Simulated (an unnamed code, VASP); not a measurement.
**Two plane-wave programs on InSe**

```
CELL_PARAMETERS angstrom
5.69329 -2.03835 -0.18921
5.69329 2.03835 -0.18921
-1.70108 0.00000 5.58760
ATOMIC_POSITIONS crystal
In 0.88390 0.89190 0.05330
In 0.10810 0.11610 0.94670
Se 0.67215 0.66051 0.69521
Se 0.33949 0.32785 0.30479
```

Change from the starting cell: mode 9 frozen in at -0.024 Å, strain +e along z and -e/2 along x and y +0.0233.

Alike in both runs: task single point; functional PBE; k mesh 8 × 8 × 6; occupations gaussian, width 0.05 eV; no spin polarisation.

|  | VASP | unnamed code |
| --- | --- | --- |
| version | VASP 6.6.1 | unnamed code |
| potentials or method | VASP PAW PBE potentials, release 64 (In_d, Se) | scalar-relativistic, plane waves, PAW |
| plane-wave cutoff (eV) | 520 | 420 |
| valence electrons in the cell | 38 | 58 |

The unnamed code gave:

| Item | Value |
| --- | --- |
| gap on the k mesh at the Fermi level (eV) | 1.15 |
| least direct gap on the mesh (eV) | 1.29 |
| pressure (GPa) | 0.2 |
| traceless stress, the component that is largest in VASP (GPa) | 0.32 |
| rms of the force components (eV/Å) | 0.099 |

Problem. What did VASP give for the same quantities?

Solution. gap on the k mesh at the Fermi level (eV): 1.14; least direct gap on the mesh (eV): 1.28; pressure (GPa): 0.3; traceless stress, the component that is largest in VASP (GPa): 0.33; rms of the force components (eV/Å): 0.099.

Atom by atom the forces differ by 0.008 eV/Å (rms over components). VASP's potentials hold 38 valence electrons a cell and the unnamed code's 58, so a difference there can come from the potentials and not from the codes.

Cost of the runs:

- unnamed code: 43 s of wall time on 2 threads of an Arm Neoverse N1, started by `dft run input.yaml --threads 2 --pin off --max-ram 4096MiB --backend cpu --events-out ev --progress --plain --runs-dir out`.

Each time is that of a single run on a host shared with other jobs, which can slow it. A run may also have computed things that aren't shown. The unnamed code was a development build. These times show the scale of the cost.
